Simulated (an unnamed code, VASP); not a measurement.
# Pt3C: VASP beside the unnamed code

Contents of INCAR:

```
SYSTEM = Pt3C
  PREC = Accurate
  ENCUT = 520
  EDIFF = 1E-6
  ISMEAR = 0
  SIGMA = 0.1
  LREAL = .False.
  LASPH = .True.
  NELM = 200
  ALGO = Normal
  ISIF = 2
  LWAVE = .False.
  LCHARG = .False.
  ISPIN = 2
  MAGMOM = 0 0 0 2
  LORBIT = 11
  LMAXMIX = 4
  LDIPOL = .True.
  IDIPOL = 3
  DIPOL = 0.5 0.5 0.349
  GGA = PS
  NBANDS = 29
  GGA_COMPAT = .False.
  NELMDL = -8
```

File KPOINTS:

```
Automatic mesh
0
Gamma
  12 12 1
  0 0 0
```

Contents of POSCAR:

```
Pt3C
1.0
    2.7704032192      0.0000000000      0.0000000000
   -1.3852016096      2.3992395665      0.0000000000
    0.0000000000      0.0000000000     21.5514481522
Pt C
3 1
Direct
    0.6666666667      0.3333333333      0.1856023768
    0.3333333333      0.6666666667      0.2911991443
    0.0000000000      0.0000000000      0.3967922755
    0.6666666667     -0.6666666667      0.5206818620
```

Input for the unnamed code:

```yaml
crystal:
  lattice:
    - [2.7704032192, 0.0, 0.0]
    - [-1.3852016096, 2.3992395665, 0.0]
    - [0.0, 0.0, 21.5514481522]
  atoms:
    - { symbol: Pt, position: [0.6666666667, 0.3333333333, 0.1856023768] }
    - { symbol: Pt, position: [0.3333333333, 0.6666666667, 0.2911991443] }
    - { symbol: Pt, position: [0.0, 0.0, 0.3967922755] }
    - { symbol: C, position: [0.6666666667, -0.6666666667, 0.520681862], spin: 2.0 }
basis:
  ecutwfc: 420
kpoints:
  mp_grid: { grid: [12, 12, 1] }
hamiltonian:
  xc: pbesol
  pseudopotentials: { kind: paw, paw: { folder: soft_1 } }
scf:
  occupations: { method: gaussian, width: 0.1 }
output:
  forces: true
  eigenvalues: true
  populations: true
magnetization:
  spin_polarized: true
efield:
  axis: 3
  dipole_correction: true
  ramp_width: 0.04
```

Alike in both runs: task single point; functional PBEsol; k mesh 12 × 12 × 1; occupations gaussian, width 0.1 eV; collinear spin.

|  | VASP | unnamed code |
| --- | --- | --- |
| version | VASP 6.6.1 | unnamed code |
| potentials or method | VASP PAW PBE potentials, release 64 (Pt, C) | scalar-relativistic, plane waves, PAW |
| plane-wave cutoff (eV) | 520 | 420 |
| valence electrons in the cell | 34 | 58 |

The unnamed code gave:

```
gap on the k mesh at the Fermi level (eV) : none
rms of the force components (eV/Å)        : 0.542
net moment per atom (μB)                  : 0.00
```

Question: Estimate VASP's values.

Answer: gap on the k mesh at the Fermi level (eV): none; rms of the force components (eV/Å): 0.539; net moment per atom (μB): 0.00.

VASP's potentials were made for PBE, not for PBEsol, and the unnamed code warns of the same on its side. Atom by atom the forces differ by 0.007 eV/Å (rms over components). A gap of «none» marks a metal or a gap that the smearing closes. VASP's potentials hold 34 valence electrons a cell and the unnamed code's 58, so a difference there can come from the potentials and not from the codes. The unnamed code's warnings: seeded moment not kept.

Spin-orbit coupling is off throughout.

How long it took:

- unnamed code: 55 s of wall time on 1 thread of an Arm Neoverse V1, started by `dft run input.yaml --threads 1 --pin off --max-ram 3072MiB --backend cpu --events-out ev --progress --plain --runs-dir out`.

Each time is that of a single run on a host shared with other jobs, which can slow it. A run may also have computed things that aren't shown. The unnamed code was a development build.
